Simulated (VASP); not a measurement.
# MgSe (I-4m2) in VASP: a series of runs

Runs on MgSe. Level: PBE. Tasks: single point.

All numbers are computed with VASP 6.6.1; they aren't measurements. Logs are shortened: lines on timing, memory, paths and dates and some standing lists are left out, and cuts for length are marked.

## 1. The cell of the first run

It takes space group I-4m2 (No. 119, tetragonal). Conventional cell: a = 4.205 Å, b = 4.205 Å, c = 6.007 Å, α = 90.00°, β = 90.00°, γ = 90.00°. Mg (site symmetry -4m2) has 4 Se at 2.58 Å within 3.4 Å. Se (site symmetry -4m2) has 4 Mg at 2.58 Å within 3.4 Å.

## 2. Single point, PBE (uniaxial z strain +1.0%)

INCAR

```
PREC = Accurate ; ENCUT = 600
EDIFF = 1E-6 ; ISMEAR = 0
SIGMA = 0.01 ; LREAL = False
LASPH = True ; NELM = 120
ALGO = Normal ; ISIF = 2
LWAVE = False ; LCHARG = True
GGA = PE ; LELF = True
LVHAR = True ; NBANDS = 11
GGA_COMPAT = False
```

KPOINTS

```
Automatic mesh
0
Gamma
  4 4 4
```

POSCAR

```
MgSe
1.0
    0.0000000000      2.9735414862      3.0032769011
    2.9735414862      0.0000000000      3.0032769011
    2.9735414862      2.9735414862      0.0000000000
Mg Se
1 1
Direct
    0.0000000000      0.0000000000      0.0000000000
    0.2500000000      0.2500000000      0.2500000000
```

Potentials or basis: VASP PAW PBE potentials, release 64 (Mg, Se).

Launch:

```bash
$ cat potpaw_PBE.64/Mg/POTCAR potpaw_PBE.64/Se/POTCAR > POTCAR
$ mpirun -np 1 vasp_std > vasp.out
```

OUTCAR:

```text
PREC = Accurate
   ENCUT = 600
   EDIFF = 1E-6
   ISMEAR = 0
   LREAL = False
   LASPH = True
   NELM = 120
   ISIF = 2
   GGA = PE

 ion  position               nearest neighbor table
   1  0.000  0.000  0.000-   2 2.58   2 2.58   2 2.58   2 2.58
   2  0.250  0.250  0.250-   1 2.58   1 2.58   1 2.58   1 2.58

  LATTYP: Found a body centered tetragonal cell.
 ALAT       =     4.2052226981
 C/A-ratio  =     1.4283556980

  Lattice vectors:

 A1 = (  -2.9735414862,   0.0000000000,   3.0032769011)
 A2 = (   2.9735414862,   0.0000000000,   3.0032769011)
 A3 = (   0.0000000000,   2.9735414862,  -3.0032769011)

Analysis of symmetry for initial positions (statically):
=====================================================================
 Subroutine PRICEL returns:
 Original cell was already a primitive cell.

 Routine SETGRP: Setting up the symmetry group for a
 body centered tetragonal supercell.

 Subroutine GETGRP returns: Found  8 space group operations
 (whereof  8 operations were pure point group operations)
 out of a pool of 16 trial point group operations.

The static configuration has the point symmetry D_2d.

Analysis of symmetry for dynamics (positions and initial velocities):
=====================================================================
 Subroutine PRICEL returns:
 Original cell was already a primitive cell.

 Routine SETGRP: Setting up the symmetry group for a
 body centered tetragonal supercell.

 Subroutine GETGRP returns: Found  8 space group operations
 (whereof  8 operations were pure point group operations)
 out of a pool of 16 trial point group operations.

The dynamic configuration has the point symmetry D_2d.

 Subroutine INISYM returns: Found  8 space group operations
 (whereof  8 operations are pure point group operations),
 and found     1 'primitive' translations

----------------------------------------------------------------------------------------

                                     Primitive cell

  volume of cell :      53.1096

  direct lattice vectors                    reciprocal lattice vectors
     0.000000000  2.973541486  3.003276901    -0.168149663  0.168149663  0.166484815
     2.973541486  0.000000000  3.003276901     0.168149663 -0.168149663  0.166484815
     2.973541486  2.973541486  0.000000000     0.168149663  0.168149663 -0.166484815

  length of vectors
     4.226301115  4.226301115  4.205222698     0.290285743  0.290285743  0.290285743

  position of ions in fractional coordinates (direct lattice)
     0.000000000  0.000000000  0.000000000
     0.250000000  0.250000000  0.250000000

  ion indices of the primitive-cell ions
   primitive index   ion index
                 1           1
                 2           2

----------------------------------------------------------------------------------------

 KPOINTS: Automatic mesh

Automatic generation of k-mesh.
 Grid dimensions read from file:
 generate k-points for:    4    4    4

 Generating k-lattice:

  Cartesian coordinates                     Fractional coordinates (reciprocal lattice)
    -0.042037416  0.042037416  0.041621204     0.250000000 -0.000000000  0.000000000
     0.042037416 -0.042037416  0.041621204    -0.000000000  0.250000000  0.000000000
     0.042037416  0.042037416 -0.041621204     0.000000000  0.000000000  0.250000000

  Length of vectors
     0.072571436  0.072571436  0.072571436

  Shift w.r.t. Gamma in fractional coordinates (k-lattice)
     0.000000000  0.000000000  0.000000000

 Subroutine IBZKPT returns following result:
 ===========================================

 Found     13 irreducible k-points:

 Following reciprocal coordinates:
            Coordinates               Weight
  0.000000  0.000000  0.000000      1.000000
  0.250000  0.000000  0.000000      8.000000
  0.500000  0.000000  0.000000      4.000000
  0.250000  0.250000  0.000000      2.000000
  0.500000  0.250000  0.000000      8.000000
 -0.250000  0.250000  0.000000      4.000000
  0.500000  0.500000  0.000000      1.000000
  0.250000  0.000000  0.250000      4.000000
  0.500000  0.000000  0.250000     16.000000
 -0.250000  0.000000  0.250000      8.000000
 -0.250000  0.500000  0.250000      4.000000
  0.500000  0.000000  0.500000      2.000000
 -0.250000  0.250000  0.500000      2.000000
   k-points           NKPTS =     13   k-points in BZ     NKDIM =     13   number of bands    NBANDS=     11
   number of dos      NEDOS =    301   number of ions     NIONS =      2
   total plane-waves  NPLWV =  46656
   dimension x,y,z NGX =    36 NGY =   36 NGZ =   36
   dimension x,y,z NGXF=    72 NGYF=   72 NGZF=   72
   ions per type =               1   1
   NGX,Y,Z   is equivalent  to a cutoff of  14.16, 14.16, 14.23 a.u.
   NGXF,Y,Z  is equivalent  to a cutoff of  28.32, 28.32, 28.46 a.u.
 SYSTEM =  unknown system
   PREC   = accura    normal or accurate (medium, high low for compatibility)
   ISTART =      0    job   : 0-new  1-cont  2-samecut
   ICHARG =      2    charge: 1-file 2-atom 10-const
   ISPIN  =      1    spin polarized calculation?
   LNONCOLLINEAR =      F non collinear calculations
   LSORBIT =      F    spin-orbit coupling
   LASPH  =      T    aspherical Exc in radial PAW
   ENCUT  =  600.0 eV  44.10 Ry    6.64 a.u.   8.44  8.44  8.40*2*pi/ulx,y,z
   NELM   =    120;   NELMIN=  2; NELMDL= -5     # of ELM steps
   EDIFF  = 0.1E-05   stopping-criterion for ELM
   LREAL  =      F    real-space projection
   EDIFFG = 0.1E-04   stopping-criterion for IOM
   NSW    =      0    number of steps for IOM
   IBRION =     -1    ionic relax: 0-MD 1-quasi-New 2-CG
   NFREE  =      0    steps in history (QN), initial steepest desc. (CG)
   ISIF   =      2    stress and relaxation
   ISYM   =      2    0-nonsym 1-usesym 2-fastsym
   POTIM  = 0.5000    time-step for ionic-motion
   TEBEG  =    0.0;   TEEND  =   0.0 temperature during run
   PSTRESS=    0.0 pullay stress
   NELECT =       8.0000    total number of electrons
   NUPDOWN=      -1.0000    fix difference up-down
   EMIN   =  10.00;   EMAX   =-10.00  energy-range for DOS
   EFERMI =   0.00;   METHOD = LEGACY
   ISMEAR =     0;   SIGMA  =   0.01  broadening in eV -4-tet -1-fermi 0-gaus
   EFERMI_NEDOS =   21; number of points for ismear=-14 and -15
   IALGO  =     38    algorithm
   IMIX   =      4    mixing-type and parameters
     AMIX     =   0.40;   BMIX     =  1.00
     AMIX_MAG =   1.60;   BMIX_MAG =  1.00
  volume/ion in A,a.u.               =      26.55       179.20
  Fermi-wavevector in a.u.,A,eV,Ry     =   0.871058  1.646061 10.323310  0.758742
  Thomas-Fermi vector in A             =   1.990112
   LORBIT       =      0    0 simple, 1 ext, 2 COOP (PROOUT), +10 PAW based schemes
   GGA     = PE    functional components
   LHFCALC =     F    Hartree Fock is set to
   AEXX    =    0.0000 exact exchange contribution
   IVDW    =     0    specifies the selected vdW correction
   LEPSILON=     F    determine dielectric tensor
   LRPA    =     F    only Hartree local field effects (RPA)
 non-spin polarized calculation
 Gauss-broadening in eV      SIGMA  =   0.01
  energy-cutoff  :      600.00
  volume of cell :       53.11
 maximum number of plane-waves:      1807
 NGX is ok and might be reduce to    36
   NGX = 17   NGY = 17   NGZ = 17

 number of electron       8.0000000 magnetization

 Free energy of the ion-electron system (eV)
  ---------------------------------------------------
  ext. energy  EPLUGINS =         0.00000000
  ---------------------------------------------------
  free energy    TOTEN  =        -7.49729334 eV

  energy without entropy =       -7.49729334  energy(sigma->0) =       -7.49729334

 E-fermi :   0.7195     XC(G=0):  -8.1376

 val. band max:        0.6352904654   @ k =   0.0000   0.0000   0.0000
 cond. band min:       3.2163042764   @ k =   0.0000   0.0000   0.0000
 fundamental gap:      2.5810138110
 Fermi energy:         0.7195112799

 k-point     1 :       0.0000    0.0000    0.0000
  band No.  band energies     occupation
      1     -10.9410      2.00000
      2       0.6076      2.00000
      3       0.6353      2.00000
      4       0.6353      2.00000
      5       3.2163      0.00000
      6       7.7016      0.00000
      7       7.7060      0.00000
      8       7.7060      0.00000
      9      10.7943      0.00000
     10      10.9611      0.00000
     11      12.2148      0.00000

 k-point     2 :       0.2500    0.0000    0.0000
  band No.  band energies     occupation
      1     -10.6868      2.00000
      2      -1.3281      2.00000
      3       0.4145      2.00000
      4       0.4503      2.00000
      5       4.7519      0.00000
      6       7.7361      0.00000
      7       7.9421      0.00000
      8       7.9941      0.00000
      9      10.3058      0.00000
     10      10.3388      0.00000
     11      11.4631      0.00000

 k-point     3 :       0.5000    0.0000    0.0000
  band No.  band energies     occupation
      1     -10.3962      2.00000
      2      -2.5463      2.00000
      3       0.2382      2.00000
      4       0.2888      2.00000
      5       4.8069      0.00000
      6       7.4924      0.00000
      7       7.5776      0.00000
      8       8.7650      0.00000
      9      12.1203      0.00000
     10      13.3099      0.00000
     11      13.4019      0.00000
[... 113 lines left out ...]
 k-point    12 :       0.5000    0.0000    0.5000
  band No.  band energies     occupation
      1     -10.2140      2.00000
      2      -2.2682      2.00000
      3      -0.4865      2.00000
      4      -0.4821      2.00000
      5       4.0575      0.00000
      6       5.4694      0.00000
      7      11.2762      0.00000
      8      11.7134      0.00000
      9      11.8970      0.00000
     10      14.0515      0.00000
     11      14.2173      0.00000

 k-point    13 :      -0.2500    0.2500    0.5000
  band No.  band energies     occupation
      1     -10.2087      2.00000
      2      -1.8280      2.00000
      3      -1.2241      2.00000
      4      -0.7525      2.00000
      5       5.7783      0.00000
      6       7.6464      0.00000
      7       8.0431      0.00000
      8       8.2696      0.00000
      9      12.1079      0.00000
     10      13.4525      0.00000
     11      14.1380      0.00000

------------------------ aborting loop because EDIFF is reached ----------------------------------------

  FORCE on cell =-STRESS in cart. coord.  units (eV):
  Direction    XX          YY          ZZ          XY          YZ          ZX
  --------------------------------------------------------------------------------------
  -------------------------------------------------------------------------------------
  Total        0.2576474      0.2576474      0.1934751      0.0000000      0.0000000      0.0000000
  in kB        7.7725399      7.7725399      5.8366330      0.0000000      0.0000000      0.0000000
  external PRESSURE =       7.1272376 kB  Pullay stress =       0.0000000 kB

 VOLUME and BASIS-vectors are now :
 -----------------------------------------------------------------------------
  energy-cutoff  :      600.00
  volume of cell :       53.11
      direct lattice vectors                 reciprocal lattice vectors
     0.000000000  2.973541486  3.003276901    -0.168149663  0.168149663  0.166484815
     2.973541486  0.000000000  3.003276901     0.168149663 -0.168149663  0.166484815
     2.973541486  2.973541486  0.000000000     0.168149663  0.168149663 -0.166484815

 POSITION                                       TOTAL-FORCE (eV/Angst)
 -----------------------------------------------------------------------------------
      0.00000      0.00000      0.00000        -0.000000     -0.000000     -0.000000
      1.48677      1.48677      1.50164         0.000000      0.000000      0.000000
 -----------------------------------------------------------------------------------
    total drift:                                0.000000      0.000000      0.000000

  FREE ENERGIE OF THE ION-ELECTRON SYSTEM (eV)
  ---------------------------------------------------
  free  energy   TOTEN  =        -7.4972933432 eV

  energy  without entropy=       -7.4972933432  energy(sigma->0) =       -7.49729334
```

It took 8.3 s on 1 thread of AMD EPYC 9R45 (Zen 5), shared host; peak memory 0.17 GiB.

Results:

| Quantity | Value |
| --- | --- |
| Free energy | -7.4973 eV |
| Pressure | 0.7 GPa |
| Band gap on the k mesh | 2.58 eV, direct |

Levels at points of the mesh, in eV from the valence-band top:
```csv
k point,band 1,band 2,band 3,band 4,band 5,band 6,band 7,band 8
"(0.00, 0.00, 0.00)",-11.58,-0.03,0.00,0.00,2.58,7.07,7.07,7.07
"(0.50, 0.00, 0.00)",-11.03,-3.18,-0.40,-0.35,4.17,6.86,6.94,8.13
"(0.50, 0.50, 0.00)",-10.86,-2.95,-1.07,-1.07,3.44,4.91,10.54,11.20
"(0.50, 0.00, 0.50)",-10.85,-2.90,-1.12,-1.12,3.42,4.83,10.64,11.08
```

Caveat: the k points lie up to 0.46 Å⁻¹ apart; the cell differs from its parent crystal (uniaxial z strain +1.0%).

## 3. Single point, PBE (uniaxial z strain +2.0%)

INCAR

```
ALGO = Normal ; EDIFF = 1E-6
ENCUT = 600 ; GGA = PE
GGA_COMPAT = False ; ISIF = 2
ISMEAR = 0 ; LASPH = True
LCHARG = False ; LREAL = False
LWAVE = False ; NBANDS = 11
NELM = 120 ; PREC = Accurate
SIGMA = 0.01
```

KPOINTS

```
k-points
0
Gamma
  4 4 4
```

POSCAR

```
MgSe
1.0
    0.0000000000      2.9735414862      3.0330123159
    2.9735414862      0.0000000000      3.0330123159
    2.9735414862      2.9735414862      0.0000000000
Mg Se
1 1
Direct
    0.0000000000      0.0000000000      0.0000000000
    0.2500000000      0.2500000000      0.2500000000
```

Potentials or basis: VASP PAW PBE potentials, release 64 (Mg, Se).

Launch:

```bash
$ cat potpaw_PBE.64/Mg/POTCAR potpaw_PBE.64/Se/POTCAR > POTCAR
$ mpirun -np 1 vasp_std > vasp.out
```

Wall time 7.8 s (1 thread of AMD EPYC 9R45 (Zen 5), shared host); peak memory 0.17 GiB.

The run converged. Its results:

```yaml
Free_energy: -7.4982 eV
Pressure: 0.2 GPa
Band_gap_on_the_k_mesh: 2.53 eV, direct
```

Stress tensor (GPa, compression positive):
```
 0.38  0.00  0.00
 0.00  0.38  0.00
 0.00  0.00 -0.03
```

Levels at points of the mesh, in eV from the valence-band top:
```csv
k point,band 1,band 2,band 3,band 4,band 5,band 6,band 7,band 8,band 9
"(0.00, 0.00, 0.00)",-11.56,-0.06,0.00,0.00,2.53,7.03,7.04,7.04,10.04
"(0.50, 0.00, 0.00)",-11.02,-3.16,-0.43,-0.33,4.13,6.80,6.96,8.08,11.40
"(0.50, 0.50, 0.00)",-10.87,-2.96,-1.04,-1.04,3.46,4.93,10.37,11.14,11.14
"(0.50, 0.00, 0.50)",-10.84,-2.87,-1.13,-1.13,3.42,4.79,10.57,10.90,11.25
```

Caveat: the k points lie up to 0.45 Å⁻¹ apart; the cell differs from its parent crystal (uniaxial z strain +2.0%).

## 4. Single point, PBE (uniaxial z strain +3.0%)

INCAR

```
SYSTEM = MgSe
PREC = Accurate ; ENCUT = 600
EDIFF = 1E-6 ; ISMEAR = 0
SIGMA = 0.01 ; LREAL = .FALSE.
LASPH = .TRUE. ; NELM = 120
ALGO = Normal ; ISIF = 2
LWAVE = .FALSE. ; LCHARG = .FALSE.
GGA = PE ; NBANDS = 11
GGA_COMPAT = .FALSE.
```

KPOINTS

```
regular mesh
0
G
  4 4 4
  0 0 0
```

POSCAR

```
MgSe
1.0
    0.0000000000      2.9735414862      3.0627477308
    2.9735414862      0.0000000000      3.0627477308
    2.9735414862      2.9735414862      0.0000000000
Mg Se
1 1
Direct
    0.0000000000      0.0000000000      0.0000000000
    0.2500000000      0.2500000000      0.2500000000
```

Launch:

```bash
$ cat potpaw_PBE.64/Mg/POTCAR potpaw_PBE.64/Se/POTCAR > POTCAR
$ mpirun -np 1 vasp_std > vasp.out
```

Run time: 7.6 s. Hardware: 1 thread of AMD EPYC 9R45 (Zen 5), shared host; peak memory 0.17 GiB.

It converged, with:

- Free energy: -7.4971 eV
- Pressure: -0.2 GPa
- Band gap on the k mesh: 2.47 eV, direct

Stress tensor (GPa, compression positive):
```
 0.00  0.00  0.00
 0.00  0.00  0.00
 0.00  0.00 -0.64
```

Levels at points of the mesh, in eV from the valence-band top:
| k point | band 2 | band 3 | band 4 | band 5 | band 6 | band 7 |
| --- | --- | --- | --- | --- | --- | --- |
| (0.00, 0.00, 0.00) | -0.08 | 0.00 | 0.00 | 2.47 | 6.99 | 7.01 |
| (0.50, 0.00, 0.00) | -3.13 | -0.46 | -0.31 | 4.08 | 6.74 | 6.98 |
| (0.50, 0.50, 0.00) | -2.97 | -1.01 | -1.01 | 3.47 | 4.95 | 10.21 |
| (0.50, 0.00, 0.50) | -2.84 | -1.15 | -1.14 | 3.41 | 4.74 | 10.50 |

Caveat: the k points lie up to 0.45 Å⁻¹ apart; the cell differs from its parent crystal (uniaxial z strain +3.0%).

## 5. Summary

| cell | gap on the mesh (eV) | pressure (GPa) |
| --- | --- | --- |
| a = 4.226, b = 4.226, c = 4.205 Å, angles 60.2, 60.2, 59.7°, 2 atoms | 2.58 | 0.7 |
| a = 4.247, b = 4.247, c = 4.205 Å, angles 60.3, 60.3, 59.3°, 2 atoms | 2.53 | 0.2 |
| a = 4.269, b = 4.269, c = 4.205 Å, angles 60.5, 60.5, 59.0°, 2 atoms | 2.47 | -0.2 |

Alike in all rows: task single point; level PBE; potentials or basis VASP PAW PBE potentials, release 64 (Mg, Se); no spin polarisation; k mesh 4 × 4 × 4; cutoff (eV) 600; smearing gaussian 0.01 eV.

Caveats: all runs use coarse meshes.

Total energies depend on the potentials used, so only differences within one code and one set of settings carry meaning.
